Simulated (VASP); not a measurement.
# AlNi3 (Pm-3m) in VASP: single point with PBE

Aim: the single point of AlNi3 with PBE.

Program: VASP 6.6.1. These are calculated values, not measurements. Logs are shortened: lines on timing, memory, paths and dates and some standing lists are left out, and cuts for length are marked.

## Step 1: The cell of the first run

It takes space group Pm-3m (No. 221, cubic). The conventional cell has a = 3.523 Å, b = 3.523 Å, c = 3.523 Å, α = 90.00°, β = 90.00°, γ = 90.00°. Within 3.3 Å of Al (site symmetry m-3m) lie 12 Ni at 2.49 Å. Ni (site symmetry 4/mmm) has 4 Al at 2.49 Å and 8 Ni at 2.49 Å within 3.3 Å.

## Step 2: Single point, PBE, collinear spin, ferromagnetic start

INCAR

```
SYSTEM = AlNi3
PREC = Accurate
ENCUT = 600
EDIFF = 1E-6
ISMEAR = -1
SIGMA = 0.1
LREAL = .False.
LASPH = .True.
NELM = 200
ALGO = Normal
ISIF = 2
LWAVE = .False.
LCHARG = .False.
ISPIN = 2
MAGMOM = 0 1 1 1
LORBIT = 11
LMAXMIX = 4
GGA = PE
NBANDS = 28
GGA_COMPAT = .False.
```

KPOINTS

```
regular mesh
0
Gamma
  6 6 6
  0 0 0
```

POSCAR

```
AlNi3
1.0
    3.5230547300      0.0000000000      0.0000000000
    0.0000000000      3.5230547300      0.0000000000
    0.0000000000      0.0000000000      3.5230547300
Al Ni
1 3
Direct
    0.0000000000      0.0000000000      0.0000000000
    0.0000000000      0.5000000000      0.5000000000
    0.5000000000      0.0000000000      0.5000000000
    0.5000000000      0.5000000000      0.0000000000
```

Potentials or basis: VASP PAW PBE potentials, release 64 (Al, Ni).

On the command line:

```bash
$ cat potpaw_PBE.64/Al/POTCAR potpaw_PBE.64/Ni/POTCAR > POTCAR
$ mpirun -np 1 vasp_std > vasp.out
```

OUTCAR:

```text
SYSTEM = AlNi3
   PREC = Accurate
   ENCUT = 600
   EDIFF = 1E-6
   ISMEAR = -1
   LREAL = .False.
   LASPH = .True.
   NELM = 200
   ISIF = 2
   ISPIN = 2
   LORBIT = 11
   GGA = PE

 ion  position               nearest neighbor table
   1  0.000  0.000  0.000-   2 2.49   3 2.49   4 2.49   2 2.49   3 2.49   2 2.49   4 2.49   2 2.49
                             3 2.49   4 2.49   3 2.49   4 2.49
   2  0.000  0.500  0.500-   1 2.49   3 2.49   4 2.49   1 2.49   4 2.49   1 2.49   3 2.49   1 2.49
                             3 2.49   4 2.49   4 2.49   3 2.49
   3  0.500  0.000  0.500-   1 2.49   2 2.49   4 2.49   1 2.49   4 2.49   2 2.49   4 2.49   4 2.49
                             1 2.49   2 2.49   1 2.49   2 2.49
   4  0.500  0.500  0.000-   1 2.49   2 2.49   3 2.49   2 2.49   3 2.49   1 2.49   3 2.49   3 2.49
                             1 2.49   2 2.49   2 2.49   1 2.49

  LATTYP: Found a simple cubic cell.
 ALAT       =     3.5230547300

  Lattice vectors:

 A1 = (   3.5230547300,   0.0000000000,   0.0000000000)
 A2 = (   0.0000000000,   3.5230547300,   0.0000000000)
 A3 = (   0.0000000000,   0.0000000000,   3.5230547300)

Analysis of symmetry for initial positions (statically):
=====================================================================
 Subroutine PRICEL returns:
 Original cell was already a primitive cell.

 Routine SETGRP: Setting up the symmetry group for a
 simple cubic supercell.

 Subroutine GETGRP returns: Found 48 space group operations
 (whereof 48 operations were pure point group operations)
 out of a pool of 48 trial point group operations.

The static configuration has the point symmetry O_h .

Analysis of symmetry for dynamics (positions and initial velocities):
=====================================================================
 Subroutine PRICEL returns:
 Original cell was already a primitive cell.

 Routine SETGRP: Setting up the symmetry group for a
 simple cubic supercell.

 Subroutine GETGRP returns: Found 48 space group operations
 (whereof 48 operations were pure point group operations)
 out of a pool of 48 trial point group operations.

The dynamic configuration has the point symmetry O_h .

Analysis of structural, dynamic, and magnetic symmetry:
=====================================================================
 Subroutine PRICEL returns:
 Original cell was already a primitive cell.

 Routine SETGRP: Setting up the symmetry group for a
 simple cubic supercell.

 Subroutine GETGRP returns: Found 48 space group operations
 (whereof 48 operations were pure point group operations)
 out of a pool of 48 trial point group operations.

The overall configuration has the point symmetry O_h .

 Subroutine INISYM returns: Found 48 space group operations
 (whereof 48 operations are pure point group operations),
 and found     1 'primitive' translations

----------------------------------------------------------------------------------------

                                     Primitive cell

  volume of cell :      43.7279

  direct lattice vectors                    reciprocal lattice vectors
     3.523054730  0.000000000  0.000000000     0.283844583  0.000000000  0.000000000
     0.000000000  3.523054730  0.000000000     0.000000000  0.283844583  0.000000000
     0.000000000  0.000000000  3.523054730     0.000000000  0.000000000  0.283844583

  length of vectors
     3.523054730  3.523054730  3.523054730     0.283844583  0.283844583  0.283844583

  position of ions in fractional coordinates (direct lattice)
     0.000000000  0.000000000  0.000000000
     0.000000000  0.500000000  0.500000000
     0.500000000  0.000000000  0.500000000
     0.500000000  0.500000000  0.000000000

  ion indices of the primitive-cell ions
   primitive index   ion index
                 1           1
                 2           2
                 3           3
                 4           4

----------------------------------------------------------------------------------------

 KPOINTS: regular mesh

Automatic generation of k-mesh.
 Grid dimensions read from file:
 generate k-points for:    6    6    6

 Generating k-lattice:

  Cartesian coordinates                     Fractional coordinates (reciprocal lattice)
     0.047307430  0.000000000  0.000000000     0.166666667  0.000000000  0.000000000
     0.000000000  0.047307430  0.000000000     0.000000000  0.166666667  0.000000000
     0.000000000  0.000000000  0.047307430     0.000000000  0.000000000  0.166666667

  Length of vectors
     0.047307430  0.047307430  0.047307430

  Shift w.r.t. Gamma in fractional coordinates (k-lattice)
     0.000000000  0.000000000  0.000000000

 Subroutine IBZKPT returns following result:
 ===========================================

 Found     20 irreducible k-points:

 Following reciprocal coordinates:
            Coordinates               Weight
  0.000000  0.000000  0.000000      1.000000
  0.166667  0.000000  0.000000      6.000000
  0.333333  0.000000  0.000000      6.000000
  0.500000  0.000000  0.000000      3.000000
  0.166667  0.166667  0.000000     12.000000
  0.333333  0.166667  0.000000     24.000000
[... 12 lines left out ...]
  0.500000  0.500000  0.333333      6.000000
  0.500000  0.500000  0.500000      1.000000
   k-points           NKPTS =     20   k-points in BZ     NKDIM =     20   number of bands    NBANDS=     28
   number of dos      NEDOS =    301   number of ions     NIONS =      4
   total plane-waves  NPLWV =  21952
   dimension x,y,z NGX =    28 NGY =   28 NGZ =   28
   dimension x,y,z NGXF=    56 NGYF=   56 NGZF=   56
   ions per type =               1   3
   NGX,Y,Z   is equivalent  to a cutoff of  13.21, 13.21, 13.21 a.u.
   NGXF,Y,Z  is equivalent  to a cutoff of  26.43, 26.43, 26.43 a.u.
 SYSTEM =  AlNi3
   PREC   = accura    normal or accurate (medium, high low for compatibility)
   ISTART =      0    job   : 0-new  1-cont  2-samecut
   ICHARG =      2    charge: 1-file 2-atom 10-const
   ISPIN  =      2    spin polarized calculation?
   LNONCOLLINEAR =      F non collinear calculations
   LSORBIT =      F    spin-orbit coupling
   LASPH  =      T    aspherical Exc in radial PAW
   ENCUT  =  600.0 eV  44.10 Ry    6.64 a.u.   7.04  7.04  7.04*2*pi/ulx,y,z
   NELM   =    200;   NELMIN=  2; NELMDL= -5     # of ELM steps
   EDIFF  = 0.1E-05   stopping-criterion for ELM
   LREAL  =      F    real-space projection
   EDIFFG = 0.1E-04   stopping-criterion for IOM
   NSW    =      0    number of steps for IOM
   IBRION =     -1    ionic relax: 0-MD 1-quasi-New 2-CG
   NFREE  =      0    steps in history (QN), initial steepest desc. (CG)
   ISIF   =      2    stress and relaxation
   ISYM   =      2    0-nonsym 1-usesym 2-fastsym
   POTIM  = 0.5000    time-step for ionic-motion
   TEBEG  =    0.0;   TEEND  =   0.0 temperature during run
   PSTRESS=    0.0 pullay stress
   NELECT =      33.0000    total number of electrons
   NUPDOWN=      -1.0000    fix difference up-down
   EMIN   =  10.00;   EMAX   =-10.00  energy-range for DOS
   EFERMI =   0.00;   METHOD = LEGACY
   ISMEAR =    -1;   SIGMA  =   0.10  broadening in eV -4-tet -1-fermi 0-gaus
   EFERMI_NEDOS =   21; number of points for ismear=-14 and -15
   IALGO  =     38    algorithm
   IMIX   =      4    mixing-type and parameters
     AMIX     =   0.40;   BMIX     =  1.00
     AMIX_MAG =   1.60;   BMIX_MAG =  1.00
  volume/ion in A,a.u.               =      10.93        73.77
  Fermi-wavevector in a.u.,A,eV,Ry     =   1.490482  2.816603 30.225843  2.221537
  Thomas-Fermi vector in A             =   2.603258
   LORBIT       =     11    0 simple, 1 ext, 2 COOP (PROOUT), +10 PAW based schemes
   GGA     = PE    functional components
   LHFCALC =     F    Hartree Fock is set to
   AEXX    =    0.0000 exact exchange contribution
   IVDW    =     0    specifies the selected vdW correction
   LEPSILON=     F    determine dielectric tensor
   LRPA    =     F    only Hartree local field effects (RPA)
 spin polarized calculation
  energy-cutoff  :      600.00
  volume of cell :       43.73
 maximum number of plane-waves:      1492
   NGX = 15   NGY = 15   NGZ = 15

 number of electron      32.9999980 magnetization       0.2304981

 Free energy of the ion-electron system (eV)
  ---------------------------------------------------
  ext. energy  EPLUGINS =         0.00000000
  ---------------------------------------------------
  free energy    TOTEN  =       -21.92396795 eV

  energy without entropy =      -21.78574516  energy(sigma->0) =      -21.85485656

 E-fermi :   9.9213     XC(G=0): -12.8538

 val. band max:        9.9147167873   @ k =   0.3333   0.1667   0.0000
 cond. band min:       9.9267997821   @ k =   0.5000   0.5000   0.5000
 fundamental gap:      0.0120829948
 Fermi energy:         9.9213435021

 spin component 1

 k-point     1 :       0.0000    0.0000    0.0000
  band No.  band energies     occupation
      1      -0.2452      1.00000
      2       5.4809      1.00000
      3       6.1930      1.00000
      4       6.1930      1.00000
      5       6.6047      1.00000
      6       6.6047      1.00000
[... 20 lines left out ...]
     27      24.1631      0.00000
[... 566 lines left out ...]
      5       7.8243      1.00000
      6       7.8243      1.00000
[... 20 lines left out ...]
     27      30.2021      0.00000
     28      30.2021      0.00000
 Fermi energy:         9.9213435021

 spin component 2

 k-point     1 :       0.0000    0.0000    0.0000
  band No.  band energies     occupation
      1      -0.2541      1.00000
      2       5.5083      1.00000
      3       6.2424      1.00000
      4       6.2424      1.00000
      5       6.6949      1.00000
      6       6.6949      1.00000
[... 20 lines left out ...]
     27      24.1638      0.00000
[... 567 lines left out ...]
      6       7.8116      1.00000
[... 20 lines left out ...]
     27      30.1908      0.00000
     28      30.1908      0.00000

------------------------ aborting loop because EDIFF is reached ----------------------------------------

  FORCE on cell =-STRESS in cart. coord.  units (eV):
  Direction    XX          YY          ZZ          XY          YZ          ZX
  --------------------------------------------------------------------------------------
  -------------------------------------------------------------------------------------
  Total        2.0204003      2.0204003      2.0204003      0.0000000      0.0000000     -0.0000000
  in kB       74.0269483     74.0269483     74.0269483      0.0000000      0.0000000     -0.0000000
  external PRESSURE =      74.0269483 kB  Pullay stress =       0.0000000 kB

 VOLUME and BASIS-vectors are now :
 -----------------------------------------------------------------------------
  energy-cutoff  :      600.00
  volume of cell :       43.73
      direct lattice vectors                 reciprocal lattice vectors
     3.523054730  0.000000000  0.000000000     0.283844583  0.000000000  0.000000000
     0.000000000  3.523054730  0.000000000     0.000000000  0.283844583  0.000000000
     0.000000000  0.000000000  3.523054730     0.000000000  0.000000000  0.283844583

 POSITION                                       TOTAL-FORCE (eV/Angst)
 -----------------------------------------------------------------------------------
      0.00000      0.00000      0.00000         0.000000      0.000000      0.000000
      0.00000      1.76153      1.76153         0.000000      0.000000      0.000000
      1.76153      0.00000      1.76153         0.000000      0.000000      0.000000
      1.76153      1.76153      0.00000         0.000000      0.000000      0.000000
 -----------------------------------------------------------------------------------
    total drift:                                0.000000      0.000000      0.000000

  FREE ENERGIE OF THE ION-ELECTRON SYSTEM (eV)
  ---------------------------------------------------
  free  energy   TOTEN  =       -21.9239679539 eV

  energy  without entropy=      -21.7857451603  energy(sigma->0) =      -21.85485656

 total charge

# of ion       s       p       d       tot
------------------------------------------
    1        0.412   0.406   0.000   0.818
    2        0.507   0.544   8.397   9.449
    3        0.507   0.544   8.397   9.449
    4        0.507   0.544   8.397   9.449
--------------------------------------------------
tot          1.933   2.039  25.192  29.164

 magnetization (x)

# of ion       s       p       d       tot
------------------------------------------
    1       -0.000  -0.003   0.000  -0.003
    2       -0.001  -0.003   0.084   0.081
    3       -0.001  -0.003   0.084   0.081
    4       -0.001  -0.003   0.084   0.081
--------------------------------------------------
tot         -0.003  -0.011   0.253   0.239
```

Run time: 1.7 min. Hardware: 1 thread of AMD EPYC 7R13, shared host; peak memory 0.16 GiB.

Results:

* Free energy: -21.9240 eV
* Pressure: 7.4 GPa
* Net moment: 0.23 μB per cell
* Site moments: Al -0.00; Ni +0.08 μB
* Valence electrons inside the program's atomic spheres: Al 0.82; Ni 9.45

Caveat: the cell stands under pressure.
